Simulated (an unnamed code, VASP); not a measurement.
## Ru in VASP and in the unnamed code

Contents of INCAR:

```
  PREC = Accurate
  ENCUT = 600
  EDIFF = 1E-7
  ISMEAR = -1
  SIGMA = 0.15
  LREAL = False
  LASPH = True
  NELM = 60
  ALGO = Fast
  ISIF = 3
  LWAVE = False
  LCHARG = False
  IBRION = 2
  NSW = 80
  EDIFFG = -0.001
```

File KPOINTS:

```
regular mesh
0
Gamma
  18 18 8
```

Contents of POSCAR:

```
Ru
1.0
    2.6743058386      0.0000000000      0.0000000000
   -1.3371529193      2.3160167938      0.0000000000
    0.0000000000      0.0000000000      4.2260483473
Ru
2
Direct
    0.3333333333      0.6666666667      0.2500000000
    0.6666666667      0.3333333333      0.7500000000
```

Input for the unnamed code:

```yaml
crystal:
  lattice:
    - [2.6743058386, 0.0, 0.0]
    - [-1.3371529193, 2.3160167938, 0.0]
    - [0.0, 0.0, 4.2260483473]
  atoms:
    - { symbol: Ru, position: [0.3333333333, 0.6666666667, 0.25] }
    - { symbol: Ru, position: [0.6666666667, 0.3333333333, 0.75] }
basis:
  ecutwfc: 420
kpoints:
  mp_grid: { grid: [18, 18, 8] }
hamiltonian:
  xc: lda
  pseudopotentials: { kind: paw, paw: { folder: soft_1 } }
scf:
  occupations: { method: fermi_dirac, width: 0.15 }
output:
  forces: true
  stress: true
  eigenvalues: true
relax:
  adjacent_minimum: "off"
  f_tol: 0.001
  max_steps: 60
  cell: { stress_tol: 0.01 }
```

Alike in both runs: task relaxation of cell and atoms; functional LDA; k mesh 18 × 18 × 8; occupations fermi-dirac, width 0.15 eV; no spin polarisation.

|  | VASP | unnamed code |
| --- | --- | --- |
| version | VASP 6.6.1 | unnamed code |
| potentials or method | VASP PAW LDA potentials, release 64 (Ru_pv), cutoff 600 eV | scalar-relativistic, plane waves, PAW |
| valence electrons in the cell | 28 | 32 |

The unnamed code gave:

* gap on the k mesh at the Fermi level, each at its own relaxed structure (eV): none
* relaxed volume (Å³/atom): 13.11
* relaxed cell length with the largest relative difference (Å): 4.225

What did VASP give for the same quantities?

gap on the k mesh at the Fermi level, each at its own relaxed structure (eV): none; relaxed volume (Å³/atom): 13.14; relaxed cell length with the largest relative difference (Å): 4.229.

LDA's correlation is that of Perdew and Zunger in VASP and of Perdew and Wang (1992) in the unnamed code. A gap of «none» marks a metal or a gap that the smearing closes. VASP's potentials hold 28 valence electrons a cell and the unnamed code's 32, so a difference there can come from the potentials and not from the codes.

How long it took:

|  | VASP | unnamed code |
| --- | --- | --- |
| wall time | not given | 40 s |
| run on | 1 core | 3 threads |
| processor | Intel Xeon 6975P-C (Granite Rapids) | Intel Xeon at 2.6 GHz (Ice Lake) |
| launch command | `mpirun -np 1 vasp_std > vasp.out` | `dft run input.yaml --threads 3 --pin off --max-ram 6144MiB --backend cpu --events-out ev --progress --plain --runs-dir out` |

Each run was timed once on a host shared with other jobs, which can slow it. The unnamed code's time covers its whole relaxation, of 5 steps. The unnamed code was a development build. These times show the scale of the cost.
